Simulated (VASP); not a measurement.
# PbS in VASP: relaxation of cell and atoms with PBE

Aim: the relaxation of cell and atoms of PbS with PBE.

Everything below comes from runs of VASP 6.6.1. Logs are shortened: lines on timing, memory, paths and dates and some standing lists are left out, and cuts for length are marked.

## (1) The cell of the first run

The cell holds a slab with vacuum, 4 atoms: a = 4.219 Å, b = 4.219 Å, c = 11.222 Å, α = 93.97°, β = 93.97°, γ = 89.98°.

## (2) Relaxation of cell and atoms, PBE

File INCAR:

```
PREC = Accurate ; ENCUT = 600
EDIFF = 1E-6 ; ISMEAR = 0
SIGMA = 0.02 ; LREAL = F
LASPH = T ; NELM = 60
ALGO = Normal ; ISIF = 3
LWAVE = F ; LCHARG = F
GGA = PE ; IBRION = 2
NSW = 100 ; EDIFFG = -0.01
```

File KPOINTS:

```
Automatic mesh
0
Gamma
  6 6 4
```

File POSCAR:

```
PbS
1.0
    2.9838607981     -2.9828938700      0.0000000000
    2.9838607981      2.9828938700      0.0000000000
   -1.0986781904      0.0000000000     11.1678408944
Pb S
2 2
Direct
    0.2263653800      0.2263653800      0.3722110100
    0.7736346200      0.7736346200      0.6277889900
    0.7295120500      0.7295120500      0.3897323800
    0.2704879500      0.2704879500      0.6102676200
```

Potentials or basis: VASP PAW PBE potentials, release 64 (Pb_d, S).

Run with:

```
$ cat potpaw_PBE.64/Pb_d/POTCAR potpaw_PBE.64/S/POTCAR > POTCAR
$ mpirun -np 1 vasp_std > vasp.out
```

OUTCAR:

```text
PREC = Accurate
   ENCUT = 600
   EDIFF = 1E-6
   ISMEAR = 0
   LREAL = F
   LASPH = T
   NELM = 60
   ISIF = 3
   GGA = PE
   IBRION = 2
   NSW = 100
   EDIFFG = -0.01

 ion  position               nearest neighbor table
   1  0.226  0.226  0.372-   4 2.66   3 2.99   3 2.99   3 2.99   3 2.99   2 4.13   2 4.13   2 4.13
                             2 4.13
   2  0.774  0.774  0.628-   3 2.66   4 2.99   4 2.99   4 2.99   4 2.99   1 4.13   1 4.13   1 4.13
                             1 4.13
   3  0.730  0.730  0.390-   2 2.66   1 2.99   1 2.99   1 2.99   1 2.99
   4  0.270  0.270  0.610-   1 2.66   2 2.99   2 2.99   2 2.99   2 2.99

  LATTYP: Found a base centered monoclinic cell.
 ALAT       =     5.9677215962
 B/A-ratio  =     0.9996759473
 C/A-ratio  =     1.8804084392
 COS(beta)  =    -0.0979061014

  Lattice vectors:

 A1 = (   2.9838607981,  -2.9828938700,   0.0000000000)
 A2 = (   2.9838607981,   2.9828938700,   0.0000000000)
 A3 = (  -1.0986781904,   0.0000000000,  11.1678408944)

Analysis of symmetry for initial positions (statically):
=====================================================================
 Subroutine PRICEL returns:
 Original cell was already a primitive cell.

 Routine SETGRP: Setting up the symmetry group for a
 base centered monoclinic supercell.

 Subroutine GETGRP returns: Found  4 space group operations
 (whereof  4 operations were pure point group operations)
 out of a pool of  4 trial point group operations.

The static configuration has the point symmetry C_2h.

Analysis of symmetry for dynamics (positions and initial velocities):
=====================================================================
 Subroutine PRICEL returns:
 Original cell was already a primitive cell.

 Routine SETGRP: Setting up the symmetry group for a
 base centered monoclinic supercell.

 Subroutine GETGRP returns: Found  4 space group operations
 (whereof  4 operations were pure point group operations)
 out of a pool of  4 trial point group operations.

The dynamic configuration has the point symmetry C_2h.

 Subroutine INISYM returns: Found  4 space group operations
 (whereof  4 operations are pure point group operations),
 and found     1 'primitive' translations

----------------------------------------------------------------------------------------

                                     Primitive cell

  volume of cell :     198.7996

  direct lattice vectors                    reciprocal lattice vectors
     2.983860798 -2.982893870  0.000000000     0.167568139 -0.167622457  0.016485143
     2.983860798  2.982893870  0.000000000     0.167568139  0.167622457  0.016485143
    -1.098678190  0.000000000 11.167840894     0.000000000  0.000000000  0.089542823

  length of vectors
     4.219132743  4.219132743 11.221754052     0.237588150  0.237588150  0.089542823

  position of ions in fractional coordinates (direct lattice)
     0.226365380  0.226365380  0.372211010
     0.773634620  0.773634620  0.627788990
     0.729512050  0.729512050  0.389732380
     0.270487950  0.270487950  0.610267620

  ion indices of the primitive-cell ions
   primitive index   ion index
                 1           1
                 2           2
                 3           3
                 4           4

----------------------------------------------------------------------------------------

 KPOINTS: Automatic mesh

Automatic generation of k-mesh.
 Grid dimensions read from file:
 generate k-points for:    6    6    4

 Generating k-lattice:

  Cartesian coordinates                     Fractional coordinates (reciprocal lattice)
     0.027928023 -0.027937076  0.002747524     0.166666667  0.000000000 -0.000000000
     0.027928023  0.027937076  0.002747524     0.000000000  0.166666667 -0.000000000
     0.000000000  0.000000000  0.022385706     0.000000000  0.000000000  0.250000000

  Length of vectors
     0.039598025  0.039598025  0.022385706

  Shift w.r.t. Gamma in fractional coordinates (k-lattice)
     0.000000000  0.000000000  0.000000000

 Subroutine IBZKPT returns following result:
 ===========================================

 Found     47 irreducible k-points:

 Following reciprocal coordinates:
            Coordinates               Weight
  0.000000  0.000000  0.000000      1.000000
  0.166667 -0.000000 -0.000000      4.000000
  0.333333 -0.000000 -0.000000      4.000000
  0.500000 -0.000000  0.000000      2.000000
  0.166667  0.166667 -0.000000      2.000000
  0.333333  0.166667  0.000000      4.000000
[... 16 lines left out ...]
 -0.333333  0.166667  0.250000      4.000000
 -0.166667  0.166667  0.250000      4.000000
 [... further k-points ...]
   k-points           NKPTS =     47   k-points in BZ     NKDIM =     47   number of bands    NBANDS=     24
   number of dos      NEDOS =    301   number of ions     NIONS =      4
   total plane-waves  NPLWV = 116640
   dimension x,y,z NGX =    36 NGY =   36 NGZ =   90
   dimension x,y,z NGXF=    72 NGYF=   72 NGZF=  180
   ions per type =               2   2
   NGX,Y,Z   is equivalent  to a cutoff of  14.19, 14.19, 13.33 a.u.
   NGXF,Y,Z  is equivalent  to a cutoff of  28.37, 28.37, 26.67 a.u.
 SYSTEM =  unknown system
   PREC   = accura    normal or accurate (medium, high low for compatibility)
   ISTART =      0    job   : 0-new  1-cont  2-samecut
   ICHARG =      2    charge: 1-file 2-atom 10-const
   ISPIN  =      1    spin polarized calculation?
   LNONCOLLINEAR =      F non collinear calculations
   LSORBIT =      F    spin-orbit coupling
   LASPH  =      T    aspherical Exc in radial PAW
   ENCUT  =  600.0 eV  44.10 Ry    6.64 a.u.   8.43  8.43 22.41*2*pi/ulx,y,z
   NELM   =     60;   NELMIN=  2; NELMDL= -5     # of ELM steps
   EDIFF  = 0.1E-05   stopping-criterion for ELM
   LREAL  =      F    real-space projection
   EDIFFG = -.1E-01   stopping-criterion for IOM
   NSW    =    100    number of steps for IOM
   IBRION =      2    ionic relax: 0-MD 1-quasi-New 2-CG
   NFREE  =      1    steps in history (QN), initial steepest desc. (CG)
   ISIF   =      3    stress and relaxation
   ISYM   =      2    0-nonsym 1-usesym 2-fastsym
   POTIM  = 0.5000    time-step for ionic-motion
   TEBEG  =    0.0;   TEEND  =   0.0 temperature during run
   PSTRESS=    0.0 pullay stress
   NELECT =      40.0000    total number of electrons
   NUPDOWN=      -1.0000    fix difference up-down
   EMIN   =  10.00;   EMAX   =-10.00  energy-range for DOS
   EFERMI =   0.00;   METHOD = LEGACY
   ISMEAR =     0;   SIGMA  =   0.02  broadening in eV -4-tet -1-fermi 0-gaus
   EFERMI_NEDOS =   21; number of points for ismear=-14 and -15
   IALGO  =     38    algorithm
   IMIX   =      4    mixing-type and parameters
     AMIX     =   0.40;   BMIX     =  1.00
     AMIX_MAG =   1.60;   BMIX_MAG =  1.00
  volume/ion in A,a.u.               =      49.70       335.39
  Fermi-wavevector in a.u.,A,eV,Ry     =   0.959304  1.812822 12.520957  0.920264
  Thomas-Fermi vector in A             =   2.088488
   LORBIT       =      0    0 simple, 1 ext, 2 COOP (PROOUT), +10 PAW based schemes
   GGA     = PE    functional components
   LHFCALC =     F    Hartree Fock is set to
   AEXX    =    0.0000 exact exchange contribution
   IVDW    =     0    specifies the selected vdW correction
   LEPSILON=     F    determine dielectric tensor
   LRPA    =     F    only Hartree local field effects (RPA)
 conjugate gradient relaxation of ions
 non-spin polarized calculation
 Gauss-broadening in eV      SIGMA  =   0.02
  energy-cutoff  :      600.00
  volume of cell :      198.80
 maximum number of plane-waves:      6664
 NGX is ok and might be reduce to    36

--------------------------------------- Ionic step        1  -------------------------------------------

 number of electron      39.9999998 magnetization

 Free energy of the ion-electron system (eV)
  ---------------------------------------------------
  ext. energy  EPLUGINS =         0.00000000
  ---------------------------------------------------
  free energy    TOTEN  =       -17.29570667 eV

  energy without entropy =      -17.29570667  energy(sigma->0) =      -17.29570667

------------------------ aborting loop because EDIFF is reached ----------------------------------------

  FORCE on cell =-STRESS in cart. coord.  units (eV):
  Direction    XX          YY          ZZ          XY          YZ          ZX
  --------------------------------------------------------------------------------------
  -------------------------------------------------------------------------------------
  Total        0.5420933      0.5664799      0.7994350      0.0000000      0.0000000     -0.0060872
  in kB        4.3688690      4.5654072      6.4428524      0.0000000      0.0000000     -0.0490583
  external PRESSURE =       5.1257095 kB  Pullay stress =       0.0000000 kB
[... 95 lines left out ...]
  FREE ENERGIE OF THE ION-ELECTRON SYSTEM (eV)
  ---------------------------------------------------
  free  energy   TOTEN  =       -17.3024007293 eV

  energy  without entropy=      -17.3024007293  energy(sigma->0) =      -17.30240073

[... ionic steps 4 to 7 ...]

--------------------------------------- Ionic step        8  -------------------------------------------

 number of electron      40.0000001 magnetization

------------------------ aborting loop because EDIFF is reached ----------------------------------------

  FORCE on cell =-STRESS in cart. coord.  units (eV):
  Direction    XX          YY          ZZ          XY          YZ          ZX
  --------------------------------------------------------------------------------------
  -------------------------------------------------------------------------------------
  Total        0.0200780     -0.0809858      0.0046943      0.0000000      0.0000000      0.0186098
  in kB        0.1587963     -0.6405159      0.0371271      0.0000000      0.0000000      0.1471847
  external PRESSURE =      -0.1481975 kB  Pullay stress =       0.0000000 kB
[... 61 lines left out ...]
  energy  without entropy=      -17.3068021275  energy(sigma->0) =      -17.30680213

--------------------------------------- Ionic step       10  -------------------------------------------

 number of electron      40.0000001 magnetization

 Free energy of the ion-electron system (eV)
  ---------------------------------------------------
  ext. energy  EPLUGINS =         0.00000000
  ---------------------------------------------------
  free energy    TOTEN  =       -17.30697828 eV

  energy without entropy =      -17.30697828  energy(sigma->0) =      -17.30697828

 E-fermi :   0.3563     XC(G=0):  -5.8971

 val. band max:        0.2369817686   @ k =   0.5000  -0.0000   0.0000
 cond. band min:       2.3006955470   @ k =   0.5000  -0.0000   0.5000
 fundamental gap:      2.0637137784
 Fermi energy:         0.3562637628

 k-point     1 :       0.0000    0.0000    0.0000
  band No.  band energies     occupation
      1     -15.8921      2.00000
      2     -15.7991      2.00000
      3     -15.7816      2.00000
      4     -15.7733      2.00000
      5     -15.7603      2.00000
      6     -15.7574      2.00000
[... 637 lines left out ...]
     23       4.0482      0.00000
     24       4.6354      0.00000

 [... further k-points ...]

------------------------ aborting loop because EDIFF is reached ----------------------------------------

  FORCE on cell =-STRESS in cart. coord.  units (eV):
  Direction    XX          YY          ZZ          XY          YZ          ZX
  --------------------------------------------------------------------------------------
  -------------------------------------------------------------------------------------
  Total        0.0104893      0.0152713      0.0032468      0.0000000      0.0000000      0.0117717
  in kB        0.0830259      0.1208769      0.0256990      0.0000000      0.0000000      0.0931763
  external PRESSURE =       0.0765340 kB  Pullay stress =       0.0000000 kB
[... 19 lines left out ...]
  FREE ENERGIE OF THE ION-ELECTRON SYSTEM (eV)
  ---------------------------------------------------
  free  energy   TOTEN  =       -17.3069782776 eV

  energy  without entropy=      -17.3069782776  energy(sigma->0) =      -17.30697828

 reached required accuracy - stopping structural energy minimisation
```

It took 31 min on 1 thread of Intel Xeon 8259CL, shared host; peak memory 0.52 GiB.

What came out:

```
Free energy                           : -17.3070 eV
Relaxed cell                          : a = 4.246 Å, b = 4.246 Å, c = 11.283 Å, α = 94.02°, β = 94.02°, γ = 90.00°
Space group after relaxing (to 0.1 Å) : C2/m (No. 12)
Energy gained by relaxing             : 2.8 meV/atom
Ionic steps                           : 10
Largest force after relaxing          : 0.005 eV/Å
Band gap on the k mesh                : 2.06 eV
```

Forces on the atoms (eV/Å):
```
Pb  -0.001  0.000 -0.003
Pb   0.001  0.000  0.003
S   -0.003  0.000 -0.003
S    0.003  0.000  0.003
```

The path:
| step | energy change (eV) | largest force (eV/Å) | pressure (GPa) | volume (Å³) |
| --- | --- | --- | --- | --- |
| 1 | 0.0000 | 0.1885 | 0.51 | 198.80 |
| 2 | -0.0053 | 0.1366 | -0.24 | 203.41 |
| 3 | -0.0067 | 0.0597 | -0.01 | 201.93 |
| 4 | -0.0073 | 0.0566 | -0.02 | 201.97 |
| 5 | -0.0089 | 0.0443 | -0.01 | 202.12 |
| 6 | -0.0109 | 0.0211 | -0.01 | 202.40 |
| 7 | -0.0096 | 0.0400 | -0.03 | 202.96 |
| 8 | -0.0112 | 0.0078 | -0.01 | 202.58 |
| 9 | -0.0111 | 0.0053 | 0.04 | 202.14 |
| 10 | -0.0113 | 0.0047 | 0.01 | 202.42 |

Final structure:
```cif
data_structure
_symmetry_space_group_name_H-M 'P 1'
_symmetry_Int_Tables_number 1
_cell_length_a 4.2460
_cell_length_b 4.2460
_cell_length_c 11.2830
_cell_angle_alpha 94.021
_cell_angle_beta 94.021
_cell_angle_gamma 89.996
_cell_volume 202.42
loop_
_atom_site_label
_atom_site_type_symbol
_atom_site_fract_x
_atom_site_fract_y
_atom_site_fract_z
_atom_site_occupancy
Pb1 Pb 0.22691 0.22691 0.37487 1
Pb2 Pb 0.77309 0.77309 0.62513 1
S1 S 0.72891 0.72891 0.38543 1
S2 S 0.27109 0.27109 0.61457 1
```

Caveat: there is no dipole correction, which matters where the two faces differ; the relaxation moved the vacuum too, so the length across it says nothing of the material; spin-orbit coupling is left out, which moves the levels of the heavy elements.
